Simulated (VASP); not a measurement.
The system is HfB.

```
Hf B
1.0
     1.69086    0.97622    2.47976
    -1.69086    0.97622    2.47976
     0.00000   -1.95243    2.47976
Hf B
1 1
Direct
  0.47001 0.47001 0.47001
  0.02999 0.02999 0.02999
```

```yaml
Program: VASP 6.6.1
Task: relaxation of cell and atoms
Functional: PBE
Potentials_or_basis: VASP PAW PBE potentials, release 64 (Hf_pv, B)
Cutoff: 600 eV
k_mesh: 6 × 6 × 6
Occupations: gaussian, width 0.1 eV
Spin: no spin polarisation
```

At the start: pressure 42.0 GPa; volume 12.28 Å³/atom.

Problem. How do energy, volume and symmetry change on relaxing?

Solution. Over 19 steps the energy falls by 654.2 meV/atom and the volume is 14.14 Å³/atom (+15.1 %); space group R3m (No. 160, to 0.1 Å) before, Fm-3m (No. 225, to 0.1 Å).

The path:
```tsv
step	energy change (eV)	largest force (eV/Å)	pressure (GPa)	volume (Å³)
1	0.0000	3.6523	42.04	24.56
2	-0.0490	0.1171	-28.04	37.76
3	-0.9432	1.2043	-7.60	30.25
4	-0.9463	1.2947	-5.89	29.92
5	-0.9463	1.3275	-5.29	29.81
6	-1.1115	0.8362	-0.79	28.57
7	-1.1580	0.2812	4.69	27.57
8	-1.1980	0.2835	-1.92	28.63
9	-1.1983	0.2402	-1.47	28.55
10	-1.2480	0.4071	-0.47	28.37
11	-1.2317	0.8998	5.01	27.59
12	-1.2834	0.6257	1.62	28.06
13	-1.3009	0.0894	-2.13	28.63
14	-1.3031	0.2172	-1.30	28.49
15	-1.3059	0.0085	1.98	27.96
16	-1.3070	0.0705	0.84	28.14
17	-1.3080	0.0511	-0.33	28.33
18	-1.3081	0.0266	-0.09	28.29
19	-1.3084	0.0168	-0.01	28.28
```

Final structure:
```cif
data_structure
_symmetry_space_group_name_H-M 'P 1'
_symmetry_Int_Tables_number 1
_cell_length_a 3.4274
_cell_length_b 3.4274
_cell_length_c 3.4274
_cell_angle_alpha 59.703
_cell_angle_beta 59.703
_cell_angle_gamma 59.703
_cell_volume 28.28
loop_
_atom_site_label
_atom_site_type_symbol
_atom_site_fract_x
_atom_site_fract_y
_atom_site_fract_z
_atom_site_occupancy
Hf1 Hf 0.49988 0.49988 0.49988 1
B1 B 0.00012 0.00012 0.00012 1
```

Caveat: the k points lie up to 0.38 Å⁻¹ apart in the final cell, too coarse for converged energies and pressures of a metal; the volume moved by over 15 % at a fixed basis, so the end points are rough; an odd number of electrons without spin polarisation forces a metal; a magnetic or distorted state may lie lower.

Cost: the PBE cell relaxation behind this (2 atoms in its input) took 65 s on one MPI rank of AMD EPYC 9R45 (Zen 5). The command was `mpirun -np 1 vasp_std > vasp.out`. The host was shared with other jobs.
